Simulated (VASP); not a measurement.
Here is a VASP 6.6.1 calculation.

File INCAR:

```
PREC = Accurate
ENCUT = 520
EDIFF = 1E-6
ISMEAR = 0
SIGMA = 0.02
LREAL = F
LASPH = T
NELM = 80
ALGO = Normal
ISIF = 2
LWAVE = F
LCHARG = F
GGA = CA
NBANDS = 25
```

The input KPOINTS:

```
Automatic mesh
0
Gamma
  6 6 8
```

The input POSCAR:

```
SiO2
1.0
   -2.3885848797      2.4146137571      3.7697606263
    2.3704856368     -2.3478870885      3.7159729780
    2.4211115729      2.3804137817     -3.7274496093
Si O
2 4
Direct
   -0.0307515946     -0.0022305666     -0.0007496808
    0.7266070421      0.2897720004      0.5390523173
    0.9500067252      0.6383290985      0.8484468233
    0.3664321211      0.2330867362      0.3625046623
    0.7375185214      0.1218099156      0.1393711296
    0.8822663358      0.0196771364      0.6449320950
```

Potentials or basis: VASP PAW LDA potentials, release 64 (Si, O).

The run is started by

```bash
$ cat potpaw_LDA.64/Si/POTCAR potpaw_LDA.64/O/POTCAR > POTCAR
$ mpirun -np 1 vasp_std > vasp.out
```

Question: Predict the largest force.

Answer: 8.168 eV/Å.

Question: What does it give for the pressure?

Answer: 5.6 GPa.

Question: What does it give for the band gap on the k mesh?

Answer: 5.43 eV.

Forces in eV/Å, atoms in the order of the input:
```
Si   3.906 -0.738  4.331
Si  -7.930  1.952 -0.146
O   -0.361  2.685 -0.067
O    1.042 -4.017 -3.642
O    1.526  0.519 -0.175
O    1.816 -0.401 -0.301
```

Caveat: the cell differs from its parent crystal (atoms moved at random and the cell strained at random); the cell stands under pressure; forces of over 1 eV/Å act on the atoms, so gaps and moduli don't describe the material at rest. A k mesh can miss the band edges.

The LDA single point behind this (6 atoms in its input) took 2.7 min of wall time on one MPI rank of Intel Xeon 6975P-C (Granite Rapids). The host was shared with other jobs.
